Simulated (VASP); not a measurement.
# LiCrGaS4 (I-4) in VASP: single point with r2SCAN

Aim: the single point of LiCrGaS4 with r2SCAN.

Program: VASP 6.6.1. These are calculated values, not measurements. Logs are shortened: lines on timing, memory, paths and dates and some standing lists are left out, and cuts for length are marked.

**1. The cell of the first run**

It takes space group I-4 (No. 82, tetragonal). Conventional cell: a = 5.696 Å, b = 5.696 Å, c = 8.849 Å, α = 90.00°, β = 90.00°, γ = 90.00°. Ga (site symmetry -4) has 4 S at 2.03 Å within 2.7 Å. Within 3.2 Å of Li (site symmetry -4) lie 4 S at 2.39 Å. S (site symmetry 1) has 1 Ga at 2.03 Å and 1 Cr at 2.32 Å and 1 Li at 2.39 Å within 2.7 Å. Cr (site symmetry -4) has 4 S at 2.32 Å within 3.1 Å.

**2. Single point, r2SCAN**

POSCAR

```
LiCrGaS4
1.0
    0.0000000000      5.6961093500      0.0000000000
    5.6961093500      0.0000000000      0.0000000000
    2.8480551800      2.8480551800     -4.4244614500
Ga Li S Cr
1 1 4 1
Direct
    0.7500000000      0.2500000000      0.5000000000
    0.5000000000      0.5000000000      0.0000000000
    0.4120000000      0.9223000000      0.7304000000
    0.0777000000      0.1424000000      0.2696000000
    0.8576000000      0.3473000000      0.7304000000
    0.6527000000      0.5880000000      0.2696000000
    0.0000000000      0.0000000000      0.0000000000
```

INCAR.step1

```
ALGO     = Normal         # electronic algorithm
EDIFF    = 1E-4           # SCF threshold, eV
ENCUT    = 520            # plane-wave cutoff, eV
GGA      = PE             # functional
ISMEAR   = -5             # smearing method
LASPH    = True           # aspherical terms in the spheres
LCHARG   = False          # write CHGCAR
LMAXMIX  = 4              # l up to which the mixer works
LREAL    = False          # projectors in reciprocal space
LWAVE    = True           # write WAVECAR
NBANDS   = 35             # bands
NELM     = 100            # most SCF steps
PREC     = Accurate       # precision mode
SIGMA    = 0.1            # smearing width, eV
```

INCAR.step2

```
ALGO     = Normal         # electronic algorithm
EDIFF    = 1E-6           # SCF threshold, eV
ENCUT    = 520            # plane-wave cutoff, eV
ISIF     = 2              # what is computed and relaxed
ISMEAR   = -1             # smearing method
ISTART   = 1            
LASPH    = True           # aspherical terms in the spheres
LCHARG   = False          # write CHGCAR
LMAXMIX  = 4              # l up to which the mixer works
LMIXTAU  = True         
LORBIT   = 10             # projections on sites
LREAL    = False          # projectors in reciprocal space
LWAVE    = False          # write WAVECAR
METAGGA  = R2SCAN         # meta-GGA
NBANDS   = 35             # bands
NELM     = 100            # most SCF steps
PREC     = Accurate       # precision mode
SIGMA    = 0.1            # smearing width, eV
```

KPOINTS

```
k-points
0
Gamma
  4 4 4
```

Potentials or basis: VASP PAW PBE potentials, release 64 (Ga_d, Li_sv, S, Cr_pv).

The run is started by

```sh
cat potpaw_PBE.64/Ga_d/POTCAR potpaw_PBE.64/Li_sv/POTCAR potpaw_PBE.64/S/POTCAR potpaw_PBE.64/Cr_pv/POTCAR > POTCAR
cp INCAR.step1 INCAR
mpirun -np 1 vasp_std > vasp.out
cp INCAR.step2 INCAR
mpirun -np 1 vasp_std > vasp.out
```

OUTCAR:

```text
EDIFF = 1E-6
   ENCUT = 520
   ISIF = 2
   ISMEAR = -1
   ISTART = 1
   LASPH = True
   LORBIT = 10
   LREAL = False
   METAGGA = R2SCAN
   NELM = 100
   PREC = Accurate

 ion  position               nearest neighbor table
   1  0.750  0.250  0.500-   3 2.03   6 2.03   4 2.03   5 2.03
   2  0.500  0.500  0.000-   4 2.39   3 2.39   5 2.39   6 2.39
   3  0.412  0.922  0.730-   1 2.03   7 2.32   2 2.39
   4  0.078  0.142  0.270-   1 2.03   7 2.32   2 2.39
   5  0.858  0.347  0.730-   1 2.03   7 2.32   2 2.39
   6  0.653  0.588  0.270-   1 2.03   7 2.32   2 2.39
   7  0.000  0.000  0.000-   6 2.32   3 2.32   5 2.32   4 2.32

  LATTYP: Found a body centered tetragonal cell.
 ALAT       =     5.6961093500
 C/A-ratio  =     1.5535029888

  Lattice vectors:

 A1 = (  -2.8480551800,   2.8480541700,   4.4244614500)
 A2 = (   2.8480541700,  -2.8480551800,   4.4244614500)
 A3 = (   2.8480551800,   2.8480551800,  -4.4244614500)

Analysis of symmetry for initial positions (statically):
=====================================================================
 Subroutine PRICEL returns:
 Original cell was already a primitive cell.

 Routine SETGRP: Setting up the symmetry group for a
 body centered tetragonal supercell.

 Subroutine GETGRP returns: Found  4 space group operations
 (whereof  4 operations were pure point group operations)
 out of a pool of 16 trial point group operations.

The static configuration has the point symmetry S_4 .

Analysis of symmetry for dynamics (positions and initial velocities):
=====================================================================
 Subroutine PRICEL returns:
 Original cell was already a primitive cell.

 Routine SETGRP: Setting up the symmetry group for a
 body centered tetragonal supercell.

 Subroutine GETGRP returns: Found  4 space group operations
 (whereof  4 operations were pure point group operations)
 out of a pool of 16 trial point group operations.

The dynamic configuration has the point symmetry S_4 .

 Subroutine INISYM returns: Found  4 space group operations
 (whereof  4 operations are pure point group operations),
 and found     1 'primitive' translations

----------------------------------------------------------------------------------------

                                     Primitive cell

  volume of cell :     143.5546

  direct lattice vectors                    reciprocal lattice vectors
     0.000000000  5.696109350  0.000000000     0.000000000  0.175558427  0.113008124
     5.696109350  0.000000000  0.000000000     0.175558427  0.000000000  0.113008124
     2.848055180  2.848055180 -4.424461450     0.000000000  0.000000000 -0.226016208

  length of vectors
     5.696109350  5.696109350  5.983201128     0.208786009  0.208786009  0.226016208

  position of ions in fractional coordinates (direct lattice)
     0.750000000  0.250000000  0.500000000
     0.500000000  0.500000000  0.000000000
     0.412000000  0.922300000  0.730400000
     0.077700000  0.142400000  0.269600000
     0.857600000  0.347300000  0.730400000
     0.652700000  0.588000000  0.269600000
     0.000000000  0.000000000  0.000000000

  ion indices of the primitive-cell ions
   primitive index   ion index
                 1           1
                 2           2
                 3           3
                 4           4
                 5           5
                 6           6
                 7           7

----------------------------------------------------------------------------------------

 KPOINTS: k-points

Automatic generation of k-mesh.
 Grid dimensions read from file:
 generate k-points for:    4    4    4

 Generating k-lattice:

  Cartesian coordinates                     Fractional coordinates (reciprocal lattice)
     0.000000000  0.043889607  0.028252031     0.250000000  0.000000000 -0.000000000
     0.043889607  0.000000000  0.028252031     0.000000000  0.250000000 -0.000000000
     0.000000000  0.000000000 -0.056504052     0.000000000  0.000000000  0.250000000

  Length of vectors
     0.052196502  0.052196502  0.056504052

  Shift w.r.t. Gamma in fractional coordinates (k-lattice)
     0.000000000  0.000000000  0.000000000

 Subroutine IBZKPT returns following result:
 ===========================================

 Found     14 irreducible k-points:

 Following reciprocal coordinates:
            Coordinates               Weight
  0.000000  0.000000  0.000000      1.000000
  0.250000  0.000000  0.000000      8.000000
  0.500000  0.000000  0.000000      4.000000
  0.250000  0.250000  0.000000      8.000000
  0.500000  0.250000  0.000000      8.000000
 -0.250000  0.500000  0.000000      8.000000
 -0.250000  0.250000  0.000000      4.000000
  0.500000  0.500000  0.000000      2.000000
  0.000000  0.000000  0.250000      2.000000
  0.500000  0.000000  0.250000      4.000000
 -0.250000  0.000000  0.250000      8.000000
  0.500000  0.500000  0.250000      2.000000
 -0.250000 -0.250000  0.250000      4.000000
  0.000000  0.000000  0.500000      1.000000
   k-points           NKPTS =     14   k-points in BZ     NKDIM =     14   number of bands    NBANDS=     35
   number of dos      NEDOS =    301   number of ions     NIONS =      7
   total plane-waves  NPLWV =  84672
   dimension x,y,z NGX =    42 NGY =   42 NGZ =   48
   dimension x,y,z NGXF=    84 NGYF=   84 NGZF=   96
   ions per type =               1   1   4   1
   NGX,Y,Z   is equivalent  to a cutoff of  12.26, 12.26, 13.34 a.u.
   NGXF,Y,Z  is equivalent  to a cutoff of  24.52, 24.52, 26.67 a.u.
 SYSTEM =  unknown system
   PREC   = accura    normal or accurate (medium, high low for compatibility)
   ISTART =      1    job   : 0-new  1-cont  2-samecut
   ICHARG =      0    charge: 1-file 2-atom 10-const
   ISPIN  =      1    spin polarized calculation?
   LNONCOLLINEAR =      F non collinear calculations
   LSORBIT =      F    spin-orbit coupling
   LASPH  =      T    aspherical Exc in radial PAW
   ENCUT  =  520.0 eV  38.22 Ry    6.18 a.u.  10.59 10.59 11.12*2*pi/ulx,y,z
   NELM   =    100;   NELMIN=  2; NELMDL=  0     # of ELM steps
   EDIFF  = 0.1E-05   stopping-criterion for ELM
   LREAL  =      F    real-space projection
   EDIFFG = 0.1E-04   stopping-criterion for IOM
   NSW    =      0    number of steps for IOM
   IBRION =     -1    ionic relax: 0-MD 1-quasi-New 2-CG
   NFREE  =      0    steps in history (QN), initial steepest desc. (CG)
   ISIF   =      2    stress and relaxation
   ISYM   =      2    0-nonsym 1-usesym 2-fastsym
   POTIM  = 0.5000    time-step for ionic-motion
   TEBEG  =    0.0;   TEEND  =   0.0 temperature during run
   PSTRESS=    0.0 pullay stress
   NELECT =      52.0000    total number of electrons
   NUPDOWN=      -1.0000    fix difference up-down
   EMIN   =  10.00;   EMAX   =-10.00  energy-range for DOS
   EFERMI =   0.00;   METHOD = LEGACY
   ISMEAR =    -1;   SIGMA  =   0.10  broadening in eV -4-tet -1-fermi 0-gaus
   EFERMI_NEDOS =   21; number of points for ismear=-14 and -15
   IALGO  =     38    algorithm
   IMIX   =      4    mixing-type and parameters
     AMIX     =   0.40;   BMIX     =  1.00
     AMIX_MAG =   1.60;   BMIX_MAG =  1.00
  volume/ion in A,a.u.               =      20.51       138.39
  Fermi-wavevector in a.u.,A,eV,Ry     =   1.166998  2.205307 18.529574  1.361885
  Thomas-Fermi vector in A             =   2.303504
   LORBIT       =     10    0 simple, 1 ext, 2 COOP (PROOUT), +10 PAW based schemes
   METAGGA = R2SCAN    functional components
   LHFCALC =     F    Hartree Fock is set to
   AEXX    =    0.0000 exact exchange contribution
   IVDW    =     0    specifies the selected vdW correction
   LEPSILON=     F    determine dielectric tensor
   LRPA    =     F    only Hartree local field effects (RPA)
 non-spin polarized calculation
  energy-cutoff  :      520.00
  volume of cell :      143.55
 maximum number of plane-waves:      3900
   NGX = 21   NGY = 21   NGZ = 23

 number of electron      52.0000000 magnetization

 Free energy of the ion-electron system (eV)
  ---------------------------------------------------
  ext. energy  EPLUGINS =         0.00000000
  ---------------------------------------------------
  free energy    TOTEN  =       -63.16095141 eV

  energy without entropy =      -62.95725149  energy(sigma->0) =      -63.05910145

 E-fermi :   3.1407     XC(G=0):  -9.5975

 val. band max:        3.1243629204   @ k =   0.0000   0.0000   0.2500
 cond. band min:       3.1499849079   @ k =   0.0000   0.0000   0.0000
 fundamental gap:      0.0256219875
 Fermi energy:         3.1407057789

 k-point     1 :       0.0000    0.0000    0.0000
  band No.  band energies     occupation
      1     -43.5298      2.00000
      2     -42.1042      2.00000
      3     -42.0015      2.00000
      4     -42.0014      2.00000
      5     -12.7342      2.00000
      6     -12.5687      2.00000
[... 27 lines left out ...]
     34       8.8988      0.00000
     35      10.9201      0.00000

 k-point     2 :       0.2500    0.0000    0.0000
  band No.  band energies     occupation
      1     -43.5298      2.00000
      2     -42.1042      2.00000
      3     -42.0015      2.00000
      4     -42.0014      2.00000
      5     -12.7418      2.00000
      6     -12.5749      2.00000
[... 27 lines left out ...]
     34       9.0660      0.00000
     35      10.1264      0.00000
[... 416 lines left out ...]
     34       9.2638      0.00000
     35       9.5314      0.00000

 k-point    14 :       0.0000    0.0000    0.5000
  band No.  band energies     occupation
      1     -43.5298      2.00000
      2     -42.1042      2.00000
      3     -42.0015      2.00000
      4     -42.0014      2.00000
      5     -12.7588      2.00000
      6     -12.5634      2.00000
[... 27 lines left out ...]
     34       8.4305      0.00000
     35      10.0741      0.00000

------------------------ aborting loop because EDIFF is reached ----------------------------------------

  FORCE on cell =-STRESS in cart. coord.  units (eV):
  Direction    XX          YY          ZZ          XY          YZ          ZX
  --------------------------------------------------------------------------------------
  -------------------------------------------------------------------------------------
  Total        8.8507664      8.8507664      7.1461451     -0.0000176     -0.0000008     -0.0000008
  in kB       98.7812257     98.7812257     79.7563661     -0.0001968     -0.0000091     -0.0000091
  external PRESSURE =      92.4396059 kB  Pullay stress =       0.0000000 kB

 VOLUME and BASIS-vectors are now :
 -----------------------------------------------------------------------------
  energy-cutoff  :      520.00
  volume of cell :      143.55
      direct lattice vectors                 reciprocal lattice vectors
     0.000000000  5.696109350  0.000000000     0.000000000  0.175558427  0.113008124
     5.696109350  0.000000000  0.000000000     0.175558427  0.000000000  0.113008124
     2.848055180  2.848055180 -4.424461450     0.000000000  0.000000000 -0.226016208

 POSITION                                       TOTAL-FORCE (eV/Angst)
 -----------------------------------------------------------------------------------
      2.84805      5.69611     -2.21223         0.000000     -0.000000      0.000000
      2.84805      2.84805      0.00000         0.000000     -0.000000      0.000000
      7.33374      4.42702     -3.23163        -1.682934     -4.154543     -3.172170
      1.57896      1.21042     -1.19283        -4.154544      1.682934      3.172170
      4.05848      6.96520     -3.23163         1.682935      4.154544     -3.172170
      4.11715      4.48569     -1.19283         4.154543     -1.682935      3.172170
      0.00000      0.00000      0.00000         0.000000     -0.000000      0.000000
 -----------------------------------------------------------------------------------
    total drift:                               -0.000106     -0.000324     -0.000013

  FREE ENERGIE OF THE ION-ELECTRON SYSTEM (eV)
  ---------------------------------------------------
  free  energy   TOTEN  =       -63.1609514097 eV

  energy  without entropy=      -62.9572514875  energy(sigma->0) =      -63.05910145

 total charge

# of ion       s       p       d       tot
------------------------------------------
    1        0.893   1.253  10.257  12.403
    2        2.018   0.019   0.000   2.037
    3        1.332   2.475   0.000   3.807
    4        1.332   2.475   0.000   3.807
    5        1.332   2.475   0.000   3.807
    6        1.332   2.475   0.000   3.807
    7        0.534   6.229   4.007  10.770
--------------------------------------------------
tot          8.772  17.403  14.263  40.438
```

Wall time 5.5 min (1 thread of Intel Xeon Platinum 8375C at 2.90GHz (Ice Lake), shared host); peak memory 0.34 GiB.

Results:

```yaml
Free_energy: -63.1610 eV
Largest_force: 5.491 eV/Å
Band_gap_on_the_k_mesh: zero (bands 26 and 27 overlap by 0.33 eV)
Valence_electrons_inside_the_program's_atomic_spheres: Ga 12.40; Li 2.04; S 3.81; Cr 10.77
```

Forces in eV/Å, atoms in the order of the input:
```
Ga   0.000  0.000  0.000
Li   0.000  0.000  0.000
S   -1.683 -4.155 -3.172
S   -4.155  1.683  3.172
S    1.683  4.155 -3.172
S    4.155 -1.683  3.172
Cr   0.000  0.000  0.000
```

Caveat: the cutoff is under 1.25 times the usual one of these potentials, so pressure, stress and relaxed cells hold a basis-set (Pulay) error; the PAW data sets were made with another functional, which shifts forces and pressure a little; the run has no spin polarisation. Spin polarisation is off, so any magnetic state and its effect on volume and gap are missing.
